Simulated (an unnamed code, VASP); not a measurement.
# TiPdC4N4 in VASP and in the unnamed code

```
CELL_PARAMETERS angstrom
5.89646 0.00000 0.00000
0.00000 5.89646 0.00000
0.00000 0.00000 5.89646
ATOMIC_POSITIONS crystal
Ti 0.50000 0.50000 0.50000
Pd 0.00000 0.00000 0.00000
C 0.19473 0.19473 0.19473
C 0.19473 0.80527 0.80527
C 0.80527 0.19473 0.80527
C 0.80527 0.80527 0.19473
N 0.31179 0.31179 0.31179
N 0.31179 0.68821 0.68821
N 0.68821 0.31179 0.68821
N 0.68821 0.68821 0.31179
```

Alike in both runs: functional PBE; k mesh 6 × 6 × 6; occupations gaussian, width 0.02 eV; no spin polarisation.

The unnamed code relaxed the structure, and its values are those at the end. VASP's run is a single point on that final structure, the one shown.

|  | VASP | unnamed code |
| --- | --- | --- |
| version | VASP 6.6.1 | unnamed code |
| potentials or method | VASP PAW PBE potentials, release 64 (Ti_sv, Pd, C, N) | scalar-relativistic, plane waves, PAW |
| plane-wave cutoff (eV) | 520 | 420 |
| valence electrons in the cell | 58 | 66 |

The unnamed code gave:

| Quantity | Value |
| --- | --- |
| gap on the k mesh at the Fermi level (eV) | 0.99 |
| least direct gap on the mesh (eV) | 1.03 |
| pressure (GPa) | 0.0 |
| rms of the force components (eV/Å) | 0.002 |

Task: Estimate VASP's values.

Result: gap on the k mesh at the Fermi level (eV): 0.98; least direct gap on the mesh (eV): 1.02; pressure (GPa): 0.2; rms of the force components (eV/Å): 0.132.

One of these differences is far larger than is usual between the two programs; its cause wasn't traced. With one functional, cell and mesh, what is left measures potentials, basis and numerics. VASP's potentials hold 58 valence electrons a cell and the unnamed code's 66, so a difference there can come from the potentials and not from the codes.

Noted on VASP's run: the standard files for N, O and F lose accuracy on very short bonds.

Time and hardware:

- unnamed code: 29 s of wall time on 1 thread of an Intel Xeon 6975P-C (Granite Rapids), started by `dft run input.yaml --threads 1 --pin off --max-ram 2560MiB --backend cpu --events-out ev --progress --plain --runs-dir out`.

Each time is that of a single run on a shared host, so it is rough. The unnamed code's time covers its whole relaxation, of 3 steps. The unnamed code was a development build.
